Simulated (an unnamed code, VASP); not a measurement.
## Two plane-wave programs on BaCd3Sn2

The input INCAR:

```
SYSTEM = BaCd3Sn2
ALGO = Normal ; EDIFF = 1E-6
EDIFFG = -0.04 ; ENCUT = 600
GGA = PE ; IBRION = 2
ISIF = 3 ; ISMEAR = 0
LASPH = .True. ; LCHARG = .False.
LREAL = .False. ; LWAVE = .False.
NELM = 60 ; NSW = 90
PREC = Accurate ; SIGMA = 0.1
```

The input KPOINTS:

```
k-points
0
Gamma
  3 3 4
  0 0 0
```

POSCAR

```
BaCd3Sn2
1.0
    6.0716196400      0.0000000000      0.0000000000
   -3.0358098200      5.2581768500      0.0000000000
    0.0000000000      0.0000000000      4.7859639500
Ba Cd Sn
1 3 2
Direct
    0.0000000000      0.0000000000      0.0000000000
    0.5000000000      0.0000000000      0.5000000000
    0.5000000000      0.5000000000      0.5000000000
    0.0000000000      0.5000000000      0.5000000000
    0.3333333300      0.6666666700      0.0000000000
    0.6666666700      0.3333333300      0.0000000000
```

Input for the unnamed code:

```yaml
crystal:
  lattice:
    - [6.07161964, 0.0, 0.0]
    - [-3.03580982, 5.25817685, 0.0]
    - [0.0, 0.0, 4.78596395]
  atoms:
    - { symbol: Ba, position: [0.0, 0.0, 0.0] }
    - { symbol: Cd, position: [0.5, 0.0, 0.5] }
    - { symbol: Cd, position: [0.5, 0.5, 0.5] }
    - { symbol: Cd, position: [0.0, 0.5, 0.5] }
    - { symbol: Sn, position: [0.33333333, 0.66666667, 0.0] }
    - { symbol: Sn, position: [0.66666667, 0.33333333, 0.0] }
basis:
  ecutwfc: 420
kpoints:
  mp_grid: { grid: [3, 3, 4] }
hamiltonian:
  xc: pbe
scf:
  occupations: { method: gaussian, width: 0.1 }
  lower_state_search: "off"
output:
  forces: true
  stress: true
  eigenvalues: true
relax:
  adjacent_minimum: "off"
  f_tol: 0.04
  max_steps: 70
  cell: { stress_tol: 0.4 }
```

Change from the starting cell: species swapped into the CeGa3Pd2 type (P6/mmm, No. 191).

Alike in both runs: task relaxation of cell and atoms; functional PBE; k mesh 3 × 3 × 4; occupations gaussian, width 0.1 eV; no spin polarisation.

|  | VASP | unnamed code |
| --- | --- | --- |
| version | VASP 6.6.1 | unnamed code |
| potentials or method | VASP PAW PBE potentials, release 64 (Ba_sv, Cd, Sn_d), cutoff 600 eV | scalar-relativistic, plane waves, PAW |
| valence electrons in the cell | 74 | 98 |

```tsv
	VASP	unnamed code	unnamed code less VASP
gap on the k mesh at the Fermi level, each at its own relaxed structure (eV)	none	none	-
relaxed volume (Å³/atom)	29.86	29.70	-0.156
relaxed length of the cell vector where the two differ most in proportion (Å)	4.773	4.752	-0.0206
```

A gap of «none» marks a metal or a gap that the smearing closes. VASP's potentials hold 74 valence electrons a cell and the unnamed code's 98, so a difference there can come from the potentials and not from the codes.

The k mesh is coarse, so the values compare programs but aren't converged. Neither program's run includes spin-orbit coupling. Noted on VASP's run: the volume moved by over 15 %.

Run times:

|  | unnamed code | VASP |
| --- | --- | --- |
| wall time | 30 s | not given |
| run on | 1 thread | 1 core |
| processor | Intel Xeon Platinum 8259CL (Skylake/Cascade Lake) | Intel Xeon 6975P-C (Granite Rapids) |
| launch command | `dft run input.yaml --threads 1 --pin off --max-ram 2560MiB --backend cpu --events-out ev --progress --plain --runs-dir out` | `mpirun -np 1 vasp_std > vasp.out` |

Each run was timed once on a host shared with other jobs, which can slow it. The unnamed code's time covers its whole relaxation, of 5 steps. The unnamed code was a development build.
